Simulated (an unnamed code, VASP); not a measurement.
Two plane-wave programs on SbS5

Contents of INCAR:

```
SYSTEM = SbS5
PREC = Accurate
ENCUT = 600
EDIFF = 1E-7
ISMEAR = 0
SIGMA = 0.1
LREAL = .FALSE.
LASPH = .TRUE.
NELM = 60
ALGO = Normal
ISIF = 3
LWAVE = .FALSE.
LCHARG = .FALSE.
GGA = PE
IBRION = 2
NSW = 90
EDIFFG = -0.04
```

Contents of KPOINTS:

```
Automatic mesh
0
G
  3 3 4
  0 0 0
```

File POSCAR:

```
SbS5
1.0
    5.9587039300      0.0000000000      0.0000000000
   -2.9793519700      5.1603889800      0.0000000000
    0.0000000000      0.0000000000      4.8137037600
Sb S
1 5
Direct
    0.0000000000      0.0000000000      0.0000000000
    0.3333333300      0.6666666700      0.0000000000
    0.6666666700      0.3333333300      0.0000000000
    0.5000000000      0.0000000000      0.5000000000
    0.5000000000      0.5000000000      0.5000000000
    0.0000000000      0.5000000000      0.5000000000
```

Input for the unnamed code:

```yaml
crystal:
  lattice:
    - [5.95870393, 0.0, 0.0]
    - [-2.97935197, 5.16038898, 0.0]
    - [0.0, 0.0, 4.81370376]
  atoms:
    - { symbol: Sb, position: [0.0, 0.0, 0.0] }
    - { symbol: S, position: [0.33333333, 0.66666667, 0.0] }
    - { symbol: S, position: [0.66666667, 0.33333333, 0.0] }
    - { symbol: S, position: [0.5, 0.0, 0.5] }
    - { symbol: S, position: [0.5, 0.5, 0.5] }
    - { symbol: S, position: [0.0, 0.5, 0.5] }
basis:
  ecutwfc: 420
kpoints:
  mp_grid: { grid: [3, 3, 4] }
hamiltonian:
  xc: pbe
scf:
  occupations: { method: gaussian, width: 0.1 }
  lower_state_search: "off"
output:
  forces: true
  stress: true
  eigenvalues: true
relax:
  adjacent_minimum: "off"
  f_tol: 0.04
  max_steps: 70
  cell: { stress_tol: 0.4 }
```

Change from the starting cell: species swapped into the SmCu5 type (P6/mmm, No. 191).

Alike in both runs: task relaxation of cell and atoms; functional PBE; k mesh 3 × 3 × 4; occupations gaussian, width 0.1 eV; no spin polarisation.

```csv
,VASP,unnamed code
version,VASP 6.6.1,unnamed code
potentials or method,"VASP PAW PBE potentials, release 64 (Sb, S), cutoff 600 eV","scalar-relativistic, plane waves, PAW"
valence electrons in the cell,35,45
```

The unnamed code gave:

- gap on the k mesh at the Fermi level, each at its own relaxed structure (eV): none
- relaxed volume (Å³/atom): 19.02
- relaxed cell length with the largest relative difference (Å): 3.864

Estimate VASP's values.

gap on the k mesh at the Fermi level, each at its own relaxed structure (eV): none; relaxed volume (Å³/atom): 20.03; relaxed cell length with the largest relative difference (Å): 3.293.

A gap of «none» marks a metal or a gap that the smearing closes. One of these differences is far larger than is usual between the two programs; its cause wasn't traced. VASP's potentials hold 35 valence electrons a cell and the unnamed code's 45, so a difference there can come from the potentials and not from the codes.

The k mesh is coarse, so the values compare programs but aren't converged. Neither program's run includes spin-orbit coupling. Noted on VASP's run: the volume moved by over 15 %.

Time and hardware:

- unnamed code: 55 s of wall time on 1 thread of an AMD EPYC (Zen 3), started by `dft run input.yaml --threads 1 --pin off --max-ram 2560MiB --backend cpu --events-out ev --progress --plain --runs-dir out`.

Each run was timed once on a shared host, so it is rough. The unnamed code's time covers its whole relaxation, of 9 steps. The unnamed code was a development build.
